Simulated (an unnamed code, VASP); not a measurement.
## One calculation of GdIrF, two programs

```
Gd Ir F
1.0
     3.66610    0.00000    0.00000
     0.00000    3.66610    0.00000
     0.00000    0.00000    7.73663
Gd Ir F
2 2 2
Cartesian
  0.0000 1.8331 1.6145
  1.8331 0.0000 6.1221
  0.0000 1.8331 4.2994
  1.8331 0.0000 3.4373
  0.0000 0.0000 0.0000
  1.8331 1.8331 0.0000
```

Change from the starting cell: species swapped into the LaMnSi type (P4/nmm, No. 129).

Alike in both runs: functional PBE; k mesh 4 × 4 × 4; occupations gaussian, width 0.1 eV; collinear spin.

The unnamed code relaxed the structure, and its values are those at the end. VASP's run is a single point on that final structure, the one shown.

```csv
,VASP,unnamed code
version,VASP 6.6.1,unnamed code
potentials or method,"VASP PAW PBE potentials, release 64 (Gd, Ir, F)","scalar-relativistic, plane waves, PAW"
plane-wave cutoff (eV),520,420
valence electrons in the cell,68,84
```

```csv
,VASP,unnamed code,unnamed code less VASP
gap on the k mesh at the Fermi level (eV),none,none,-
pressure (GPa),0.1,0.1,-0.02
rms of the force components (eV/Å),0.021,0.004,-0.0178
net moment per atom (μB),2.50,2.49,-0.006
size of the moment on the site where the two differ most (μB),0.37,0.32,-0.050
```

Site moments also hang on the region over which each program counts them. A gap of «none» marks a metal or a gap that the smearing closes. The functional is the same, so the differences come from potentials, cutoffs and numerics. VASP's potentials hold 68 valence electrons a cell and the unnamed code's 84, so a difference there can come from the potentials and not from the codes. The unnamed code's warnings: seeded moment not kept.

The k mesh is coarse, so the values compare programs but aren't converged. Neither program's run includes spin-orbit coupling.

How long it took:

- unnamed code: 15 min of wall time on 1 thread of an Arm Neoverse N1, started by `dft run input.yaml --threads 1 --pin off --max-ram 2560MiB --backend cpu --events-out ev --progress --plain --runs-dir out`.

Each time is that of a single run on a host shared with other jobs, which can slow it. The unnamed code's time covers its whole relaxation, of 19 steps. The unnamed code was a development build.
